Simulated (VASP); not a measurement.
# BiSbS4 (Cmmm) in VASP: a series of runs

BiSbS4 is run at these levels: PBE; tasks: single point.

All numbers are computed with VASP 6.6.1; they aren't measurements. Logs are shortened: lines on timing, memory, paths and dates and some standing lists are left out, and cuts for length are marked.

### 1 The cell of the first run

The structure is orthorhombic, space group Cmmm (No. 65). The conventional cell has a = 4.501 Å, b = 5.802 Å, c = 10.810 Å, α = 90.00°, β = 90.00°, γ = 90.00°. Within 3.8 Å of Sb (site symmetry mmm) lie 4 S at 2.85 Å and 4 Sb at 3.67 Å. Bi (site symmetry mmm) has 16 S at 3.00 to 4.28 Å and 4 Bi at 3.67 Å within 4.3 Å. Within 2.7 Å of S (site symmetry m) lie 2 S at 2.05 to 2.45 Å.

The cell was generated, and may not be a known phase.

### 2 Single point, PBE

File INCAR:

```
SYSTEM = BiSbS4
ALGO     = Normal         ! electronic algorithm
EDIFF    = 1E-6           ! SCF threshold, eV
ENCUT    = 500            ! plane-wave cutoff, eV
GGA      = PE             ! functional
GGA_COMPAT= .False.      
ISIF     = 2              ! what is computed and relaxed
ISMEAR   = 0              ! smearing method
LASPH    = .True.         ! aspherical terms in the spheres
LCHARG   = .False.        ! write CHGCAR
LREAL    = .False.        ! projectors in reciprocal space
LWAVE    = .False.        ! write WAVECAR
NBANDS   = 31             ! bands
NELM     = 120            ! most SCF steps
PREC     = Accurate       ! precision mode
SIGMA    = 0.15           ! smearing width, eV
```

File KPOINTS:

```
k-points
0
Gamma
  3 3 2
  0 0 0
```

File POSCAR:

```
BiSbS4
1.0
    2.9010537744     -2.2507368433      0.0000000000
    2.9010537744      2.2507368433      0.0000000000
    0.0000000000      0.0000000000     10.8095279863
Sb Bi S
1 1 4
Direct
    0.5000000000      0.5000000000      0.0000000000
    0.0000000000      0.0000000000      0.5000000000
    0.7281802661      0.2718197339      0.2461146671
    0.2718197339      0.7281802661      0.2461146671
    0.2718197339      0.7281802661      0.7538853329
    0.7281802661      0.2718197339      0.7538853329
```

Potentials or basis: VASP PAW PBE potentials, release 64 (Sb, Bi_d, S).

Run with:

```sh
$ cat potpaw_PBE.64/Sb/POTCAR potpaw_PBE.64/Bi_d/POTCAR potpaw_PBE.64/S/POTCAR > POTCAR
$ mpirun -np 1 vasp_std > vasp.out
```

OUTCAR:

```text
SYSTEM = BiSbS4
   EDIFF = 1E-6
   ENCUT = 500
   GGA = PE
   ISIF = 2
   ISMEAR = 0
   LASPH = .True.
   LREAL = .False.
   NELM = 120
   PREC = Accurate

 ion  position               nearest neighbor table
   1  0.500  0.500  0.000-   3 2.85   4 2.85   5 2.85   6 2.85
   2  0.000  0.000  0.500-   3 3.00   4 3.00   5 3.00   6 3.00
   3  0.728  0.272  0.246-   4 2.05   4 2.45   1 2.85   2 3.00
   4  0.272  0.728  0.246-   3 2.05   3 2.45   1 2.85   2 3.00
   5  0.272  0.728  0.754-   6 2.05   6 2.45   1 2.85   2 3.00
   6  0.728  0.272  0.754-   5 2.05   5 2.45   1 2.85   2 3.00

  LATTYP: Found a base centered orthorhombic cell.
 ALAT       =     4.5014736866
 B/A-ratio  =     1.2889351250
 C/A-ratio  =     2.4013309282

  Lattice vectors:

 A1 = (  -2.9010537744,  -2.2507368433,   0.0000000000)
 A2 = (   2.9010537744,  -2.2507368433,   0.0000000000)
 A3 = (   0.0000000000,   0.0000000000,  10.8095279863)

Analysis of symmetry for initial positions (statically):
=====================================================================
 Subroutine PRICEL returns:
 Original cell was already a primitive cell.

 Routine SETGRP: Setting up the symmetry group for a
 base centered orthorhombic supercell.

 Subroutine GETGRP returns: Found  8 space group operations
 (whereof  8 operations were pure point group operations)
 out of a pool of  8 trial point group operations.

The static configuration has the point symmetry D_2h.

Analysis of symmetry for dynamics (positions and initial velocities):
=====================================================================
 Subroutine PRICEL returns:
 Original cell was already a primitive cell.

 Routine SETGRP: Setting up the symmetry group for a
 base centered orthorhombic supercell.

 Subroutine GETGRP returns: Found  8 space group operations
 (whereof  8 operations were pure point group operations)
 out of a pool of  8 trial point group operations.

The dynamic configuration has the point symmetry D_2h.

 Subroutine INISYM returns: Found  8 space group operations
 (whereof  8 operations are pure point group operations),
 and found     1 'primitive' translations

----------------------------------------------------------------------------------------

                                     Primitive cell

  volume of cell :     141.1618

  direct lattice vectors                    reciprocal lattice vectors
     2.901053774 -2.250736843  0.000000000     0.172351166 -0.222149471  0.000000000
     2.901053774  2.250736843  0.000000000     0.172351166  0.222149471  0.000000000
     0.000000000  0.000000000 10.809527986     0.000000000  0.000000000  0.092510977

  length of vectors
     3.671774685  3.671774685 10.809527986     0.281167765  0.281167765  0.092510977

  position of ions in fractional coordinates (direct lattice)
     0.500000000  0.500000000  0.000000000
     0.000000000  0.000000000  0.500000000
     0.728180266  0.271819734  0.246114667
     0.271819734  0.728180266  0.246114667
     0.271819734  0.728180266  0.753885333
     0.728180266  0.271819734  0.753885333

  ion indices of the primitive-cell ions
   primitive index   ion index
                 1           1
                 2           2
                 3           3
                 4           4
                 5           5
                 6           6

----------------------------------------------------------------------------------------

 KPOINTS: k-points

Automatic generation of k-mesh.
 Grid dimensions read from file:
 generate k-points for:    3    3    2

 Generating k-lattice:

  Cartesian coordinates                     Fractional coordinates (reciprocal lattice)
     0.057450389 -0.074049824  0.000000000     0.333333333 -0.000000000  0.000000000
     0.057450389  0.074049824  0.000000000    -0.000000000  0.333333333  0.000000000
     0.000000000  0.000000000  0.046255489     0.000000000  0.000000000  0.500000000

  Length of vectors
     0.093722588  0.093722588  0.046255489

  Shift w.r.t. Gamma in fractional coordinates (k-lattice)
     0.000000000  0.000000000  0.000000000

 Subroutine IBZKPT returns following result:
 ===========================================

 Found      8 irreducible k-points:

 Following reciprocal coordinates:
            Coordinates               Weight
  0.000000  0.000000  0.000000      1.000000
  0.333333 -0.000000  0.000000      4.000000
  0.333333  0.333333  0.000000      2.000000
 -0.333333  0.333333  0.000000      2.000000
  0.000000  0.000000  0.500000      1.000000
  0.333333 -0.000000  0.500000      4.000000
  0.333333  0.333333  0.500000      2.000000
 -0.333333  0.333333  0.500000      2.000000
   k-points           NKPTS =      8   k-points in BZ     NKDIM =      8   number of bands    NBANDS=     31
   number of dos      NEDOS =    301   number of ions     NIONS =      6
   total plane-waves  NPLWV =  62720
   dimension x,y,z NGX =    28 NGY =   28 NGZ =   80
   dimension x,y,z NGXF=    56 NGYF=   56 NGZF=  160
   ions per type =               1   1   4
   NGX,Y,Z   is equivalent  to a cutoff of  12.68, 12.68, 12.30 a.u.
   NGXF,Y,Z  is equivalent  to a cutoff of  25.35, 25.35, 24.61 a.u.
 SYSTEM =  BiSbS4
   PREC   = accura    normal or accurate (medium, high low for compatibility)
   ISTART =      0    job   : 0-new  1-cont  2-samecut
   ICHARG =      2    charge: 1-file 2-atom 10-const
   ISPIN  =      1    spin polarized calculation?
   LNONCOLLINEAR =      F non collinear calculations
   LSORBIT =      F    spin-orbit coupling
   LASPH  =      T    aspherical Exc in radial PAW
   ENCUT  =  500.0 eV  36.75 Ry    6.06 a.u.   6.69  6.69 19.71*2*pi/ulx,y,z
   NELM   =    120;   NELMIN=  2; NELMDL= -5     # of ELM steps
   EDIFF  = 0.1E-05   stopping-criterion for ELM
   LREAL  =      F    real-space projection
   EDIFFG = 0.1E-04   stopping-criterion for IOM
   NSW    =      0    number of steps for IOM
   IBRION =     -1    ionic relax: 0-MD 1-quasi-New 2-CG
   NFREE  =      0    steps in history (QN), initial steepest desc. (CG)
   ISIF   =      2    stress and relaxation
   ISYM   =      2    0-nonsym 1-usesym 2-fastsym
   POTIM  = 0.5000    time-step for ionic-motion
   TEBEG  =    0.0;   TEEND  =   0.0 temperature during run
   PSTRESS=    0.0 pullay stress
   NELECT =      44.0000    total number of electrons
   NUPDOWN=      -1.0000    fix difference up-down
   EMIN   =  10.00;   EMAX   =-10.00  energy-range for DOS
   EFERMI =   0.00;   METHOD = LEGACY
   ISMEAR =     0;   SIGMA  =   0.15  broadening in eV -4-tet -1-fermi 0-gaus
   EFERMI_NEDOS =   21; number of points for ismear=-14 and -15
   IALGO  =     38    algorithm
   IMIX   =      4    mixing-type and parameters
     AMIX     =   0.40;   BMIX     =  1.00
     AMIX_MAG =   1.60;   BMIX_MAG =  1.00
  volume/ion in A,a.u.               =      23.53       158.77
  Fermi-wavevector in a.u.,A,eV,Ry     =   1.109992  2.097581 16.763507  1.232083
  Thomas-Fermi vector in A             =   2.246539
   LORBIT       =      0    0 simple, 1 ext, 2 COOP (PROOUT), +10 PAW based schemes
   GGA     = PE    functional components
   LHFCALC =     F    Hartree Fock is set to
   AEXX    =    0.0000 exact exchange contribution
   IVDW    =     0    specifies the selected vdW correction
   LEPSILON=     F    determine dielectric tensor
   LRPA    =     F    only Hartree local field effects (RPA)
 non-spin polarized calculation
 Gauss-broadening in eV      SIGMA  =   0.15
  energy-cutoff  :      500.00
  volume of cell :      141.16
 maximum number of plane-waves:      3612
   NGX = 13   NGY = 13   NGZ = 39

 number of electron      44.0000008 magnetization

 Free energy of the ion-electron system (eV)
  ---------------------------------------------------
  ext. energy  EPLUGINS =         0.00000000
  ---------------------------------------------------
  free energy    TOTEN  =       -23.46207011 eV

  energy without entropy =      -23.44460620  energy(sigma->0) =      -23.45333816

 E-fermi :   6.0882     XC(G=0):  -9.7959

 val. band max:        5.7911606478   @ k =   0.0000   0.0000   0.0000
 cond. band min:       6.1756848356   @ k =   0.3333   0.3333   0.0000
 fundamental gap:      0.3845241879
 Fermi energy:         6.0881958427

 k-point     1 :       0.0000    0.0000    0.0000
  band No.  band energies     occupation
      1     -16.7250      2.00000
      2     -16.6739      2.00000
      3     -16.5911      2.00000
      4     -16.5886      2.00000
      5     -16.5086      2.00000
      6     -10.6959      2.00000
[... 23 lines left out ...]
     30      11.4031      0.00000
     31      11.9236      0.00000

 k-point     2 :       0.3333   -0.0000    0.0000
  band No.  band energies     occupation
      1     -16.7115      2.00000
      2     -16.6839      2.00000
      3     -16.6010      2.00000
      4     -16.5550      2.00000
      5     -16.5044      2.00000
      6      -9.8415      2.00000
[... 23 lines left out ...]
     30      12.8220      0.00000
     31      13.0220      0.00000

 k-point     3 :       0.3333    0.3333    0.0000
  band No.  band energies     occupation
      1     -16.7010      2.00000
      2     -16.6864      2.00000
      3     -16.6137      2.00000
      4     -16.5287      2.00000
      5     -16.5000      2.00000
      6      -9.8335      2.00000
[... 23 lines left out ...]
     30      11.4791      0.00000
     31      11.6633      0.00000

 k-point     4 :      -0.3333    0.3333    0.0000
  band No.  band energies     occupation
      1     -16.6974      2.00000
      2     -16.6888      2.00000
      3     -16.6134      2.00000
      4     -16.5255      2.00000
      5     -16.5019      2.00000
      6      -9.1538      2.00000
[... 23 lines left out ...]
     30      10.1779      0.00000
     31      12.3926      0.00000

 k-point     5 :       0.0000    0.0000    0.5000
  band No.  band energies     occupation
      1     -16.7250      2.00000
      2     -16.6739      2.00000
      3     -16.5911      2.00000
      4     -16.5887      2.00000
      5     -16.5086      2.00000
      6     -10.6624      2.00000
[... 23 lines left out ...]
     30      11.1653      0.00000
     31      11.1975      0.00000

 k-point     6 :       0.3333   -0.0000    0.5000
  band No.  band energies     occupation
      1     -16.7115      2.00000
      2     -16.6839      2.00000
      3     -16.6010      2.00000
      4     -16.5550      2.00000
      5     -16.5044      2.00000
      6      -9.8139      2.00000
[... 23 lines left out ...]
     30      12.7064      0.00000
     31      12.7252      0.00000

 k-point     7 :       0.3333    0.3333    0.5000
  band No.  band energies     occupation
      1     -16.7010      2.00000
      2     -16.6863      2.00000
      3     -16.6137      2.00000
      4     -16.5287      2.00000
      5     -16.5000      2.00000
      6      -9.8121      2.00000
[... 23 lines left out ...]
     30      12.1771      0.00000
     31      12.2289      0.00000

 k-point     8 :      -0.3333    0.3333    0.5000
  band No.  band energies     occupation
      1     -16.6974      2.00000
      2     -16.6888      2.00000
      3     -16.6134      2.00000
      4     -16.5255      2.00000
      5     -16.5019      2.00000
      6      -9.1421      2.00000
[... 23 lines left out ...]
     30      11.2780      0.00000
     31      11.4907      0.00000

------------------------ aborting loop because EDIFF is reached ----------------------------------------

  FORCE on cell =-STRESS in cart. coord.  units (eV):
  Direction    XX          YY          ZZ          XY          YZ          ZX
  --------------------------------------------------------------------------------------
  -------------------------------------------------------------------------------------
  Total       -0.2018898     -0.5178903      0.0318903     -0.0000000      0.0000000      0.0000000
  in kB       -2.2914360     -5.8780206      0.3619524     -0.0000000      0.0000000      0.0000000
  external PRESSURE =      -2.6025014 kB  Pullay stress =       0.0000000 kB

 VOLUME and BASIS-vectors are now :
 -----------------------------------------------------------------------------
  energy-cutoff  :      500.00
  volume of cell :      141.16
      direct lattice vectors                 reciprocal lattice vectors
     2.901053774 -2.250736843  0.000000000     0.172351166 -0.222149471  0.000000000
     2.901053774  2.250736843  0.000000000     0.172351166  0.222149471  0.000000000
     0.000000000  0.000000000 10.809527986     0.000000000  0.000000000  0.092510977

 POSITION                                       TOTAL-FORCE (eV/Angst)
 -----------------------------------------------------------------------------------
      2.90105      0.00000      0.00000        -0.000000     -0.000000      0.000000
      0.00000      0.00000      5.40476         0.000000     -0.000000      0.000000
      2.90105     -1.02715      2.66038        -0.000000      0.138867      0.001428
      2.90105      1.02715      2.66038        -0.000000     -0.138867      0.001428
      2.90105      1.02715      8.14914        -0.000000     -0.138867     -0.001428
      2.90105     -1.02715      8.14914        -0.000000      0.138867     -0.001428
 -----------------------------------------------------------------------------------
    total drift:                                0.000000      0.000000      0.000000

  FREE ENERGIE OF THE ION-ELECTRON SYSTEM (eV)
  ---------------------------------------------------
  free  energy   TOTEN  =       -23.4620701115 eV

  energy  without entropy=      -23.4446061987  energy(sigma->0) =      -23.45333816
```

Wall time 29 s (1 thread of Intel Xeon 8481C, shared host); peak memory 0.25 GiB.

What came out:

```yaml
Free_energy: -23.4621 eV
Pressure: -0.3 GPa
Largest_force: 0.139 eV/Å
Band_gap_on_the_k_mesh: zero (bands 22 and 23 overlap by 1.93 eV)
```

Forces on the atoms (eV/Å):
```
Sb   0.000  0.000  0.000
Bi   0.000  0.000  0.000
S    0.000  0.139  0.001
S    0.000 -0.139  0.001
S    0.000 -0.139 -0.001
S    0.000  0.139 -0.001
```

Levels at points of the mesh, in eV from the Fermi level:
```
           k point  band 17  band 18  band 19  band 20  band 21  band 22  band 23  band 24  band 25  band 26
(0.00, 0.00, 0.00)    -2.43    -1.39    -1.32    -1.28    -0.74    -0.30     2.31     2.34     3.02     3.71
(0.00, 0.00, 0.50)    -2.43    -1.39    -1.33    -0.95    -0.79     1.38     1.65     2.47     2.77     3.11
```

Caveat: the k points lie up to 0.59 Å⁻¹ apart, too coarse for converged energies and pressures of a metal; spin-orbit coupling is left out, which moves the levels of the heavy elements.

(Continued in part 2 of 2.)

The gap in the log of VASP goes by the Fermi energy; the results here count the filled bands.